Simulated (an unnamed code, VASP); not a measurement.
Two plane-wave programs on WSe2

```
W Se
1.0
     2.74894    0.00000    0.00000
    -1.37447    3.23256    0.00000
     0.00000    0.00000    7.16885
W Se
1 2
Cartesian
  0.0000 0.0000 0.0000
  0.0000 2.1550 1.7245
  0.0000 2.1550 5.4444
```

Change from the starting cell: strain +e along x and -e along y -0.1500, strain +e along z and -e/2 along x and y +0.0233.

Alike in both runs: task single point; functional PBE; dispersion D3(BJ); k mesh 9 × 9 × 4; occupations gaussian, width 0.05 eV; no spin polarisation.

```csv
,VASP,unnamed code
version,VASP 6.6.1,unnamed code
potentials or method,"VASP PAW PBE potentials, release 64 (W_sv, Se)","scalar-relativistic, plane waves, PAW"
plane-wave cutoff (eV),520,420
valence electrons in the cell,26,46
```

VASP gave:

```
gap on the k mesh at the Fermi level (eV)                     : none
pressure (GPa)                                                : 11.6
traceless stress, the component that is largest in VASP (GPa) : 35.73
rms of the force components (eV/Å)                            : 0.573
```

Question: Which values does the unnamed code return?

Answer: gap on the k mesh at the Fermi level (eV): none; pressure (GPa): 11.2; traceless stress, the component that is largest in VASP (GPa): 35.64; rms of the force components (eV/Å): 0.555.

Atom by atom the forces differ by 0.028 eV/Å (rms over components). A gap of «none» marks a metal or a gap that the smearing closes. VASP's potentials hold 26 valence electrons a cell and the unnamed code's 46, so a difference there can come from the potentials and not from the codes.

Spin-orbit coupling is off throughout.

How long it took:

|  | VASP | unnamed code |
| --- | --- | --- |
| wall time | not given | 24 s |
| run on | 1 core | 1 thread |
| processor | AMD EPYC 7R13 (Zen 3) | Arm Neoverse N1 |
| launch command | `mpirun -np 1 vasp_std > vasp.out` | `dft run input.yaml --threads 1 --pin off --max-ram 2048MiB --backend cpu --events-out ev --progress --plain --runs-dir out` |

Each time is that of a single run on a shared host, so it is rough. A run may also have computed things that aren't shown. The unnamed code was a development build.
